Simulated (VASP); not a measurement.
Write the native input for VASP 6.6.1 that does the following.

```yaml
Task: single point
Functional: LDA
Potentials_or_basis: VASP PAW LDA potentials, release 64 (P)
Cutoff: 500 eV
k_mesh: 13 × 13 × 7
Occupations: fermi-dirac, width 0.1 eV
Spin: no spin polarisation
Dipole_correction: no
Further_INCAR_settings: ALGO = Normal; EDIFF = 1e-06; NBANDS = 12
```

The structure of P lies in POSCAR:

```
P
1.0
    2.4246941115      0.0000000000      0.0000000000
    0.0000000000      2.4385351442      0.0000000000
   -0.0203144631      0.0000000000      4.8524328982
P
2
Direct
    0.0000000300      0.0000000000      0.7494253600
    0.9999999700      0.0000000000      0.2505746400
```

This isn't the form of P at room conditions, which is orthorhombic.

One way to write it, as run:

INCAR

```
SYSTEM = P
  ALGO = Normal
  EDIFF = 1E-6
  ENCUT = 500
  GGA = CA
  GGA_COMPAT = .False.
  ISIF = 2
  ISMEAR = -1
  LASPH = .True.
  LCHARG = .False.
  LREAL = .False.
  LWAVE = .False.
  NBANDS = 12
  NELM = 120
  PREC = Accurate
  SIGMA = 0.1
```

KPOINTS

```
k-points
0
Gamma
  13 13 7
  0 0 0
```

Potentials or basis: VASP PAW LDA potentials, release 64 (P).

Command:

```sh
$ cat potpaw_LDA.64/P/POTCAR > POTCAR
$ mpirun -np 1 vasp_std > vasp.out
```

Results of the run:

- Pressure: -2.3 GPa
- Largest force: 0.014 eV/Å
- Band gap on the k mesh: zero (bands 5 and 6 overlap by 9.11 eV)

Wall time 55 s on 1 thread of Intel(R) Xeon(R) Processor (Emerald Rapids), with other jobs on the host, peak memory 0.18 GiB.
